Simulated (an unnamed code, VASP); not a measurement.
**One calculation of RbBr, two programs**

```
CELL_PARAMETERS angstrom
4.12608 0.00000 0.00000
0.00000 4.12608 0.00000
0.00000 0.00000 4.12608
ATOMIC_POSITIONS crystal
Rb 0.00000 0.00000 0.00000
Br 0.50000 0.50000 0.50000
```

Alike in both runs: task relaxation of cell and atoms; functional revPBE; k mesh 7 × 7 × 7; occupations fermi-dirac, width 0.05 eV; no spin polarisation.

|  | VASP | unnamed code |
| --- | --- | --- |
| version | VASP 6.6.1 | unnamed code |
| potentials or method | VASP PAW PBE potentials, release 64 (Rb_sv, Br), cutoff 600 eV | all-electron LAPW, scalar-relativistic |

```csv
,VASP,unnamed code,unnamed code less VASP
relaxed volume (Å³/atom),40.50,40.50,-0.005
relaxed length of the cell vector where the two differ most in proportion (Å),4.327,4.327,-0.0002
```

VASP's potentials were made for PBE, not for revPBE. The unnamed code ran all-electron here, and VASP with PAW potentials.

Noted on VASP's run: the volume moved by over 15 %. Noted on the unnamed code's run: the volume moved by over 15 %.

Time and hardware:

|  | VASP | unnamed code |
| --- | --- | --- |
| wall time | not given | 13 s |
| run on | 1 core | 1 thread |
| processor | Intel Xeon 8259CL | Arm Neoverse V2 |
| launch command | `mpirun -np 1 vasp_std > vasp.out` | `dft run input.yaml --threads 1 --pin off --max-ram 3072MiB --backend cpu --events-out ev --progress --plain --runs-dir out` |

Each time is that of a single run on a host shared with other jobs, which can slow it. The unnamed code's time covers its whole relaxation, of 5 steps. The unnamed code was a development build.
